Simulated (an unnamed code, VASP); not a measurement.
One calculation of K2S, two programs

```
CELL_PARAMETERS angstrom
0.00000 3.59528 3.59528
3.59528 0.00000 3.59528
3.59528 3.59528 0.00000
ATOMIC_POSITIONS crystal
K 0.75000 0.75000 0.75000
K 0.25000 0.25000 0.25000
S 0.00000 0.00000 0.00000
```

Alike in both runs: task relaxation of cell and atoms; functional LDA; k mesh 8 × 8 × 8; occupations gaussian, width 0.02 eV; no spin polarisation.

|  | VASP | unnamed code |
| --- | --- | --- |
| version | VASP 6.6.1 | unnamed code |
| potentials or method | VASP PAW LDA potentials, release 64 (K_sv, S) | scalar-relativistic, plane waves, PAW |
| plane-wave cutoff (eV) | 500 | 420 |
| valence electrons in the cell | 24 | 24 |

```tsv
	VASP	unnamed code	unnamed code less VASP
gap on the k mesh at the Fermi level, each at its own relaxed structure (eV)	2.31	2.31	+0.002
relaxed volume (Å³/atom)	31.08	30.98	-0.100
relaxed length of the cell vector where the two differ most in proportion (Å)	5.090	5.084	-0.0055
```

The unnamed code warns that its potentials were made for another functional, while VASP's fit it. LDA's correlation is that of Perdew and Zunger in VASP and of Perdew and Wang (1992) in the unnamed code.

How long it took:

- unnamed code: 3.1 s of wall time on 2 threads of an Arm Neoverse V1, started by `dft run input.yaml --threads 2 --pin off --max-ram 5120MiB --backend cpu --events-out ev --progress --plain --runs-dir out`.

Each time is that of a single run on a host shared with other jobs, which can slow it. The unnamed code's time covers its whole relaxation, of 2 steps. The unnamed code was a development build.
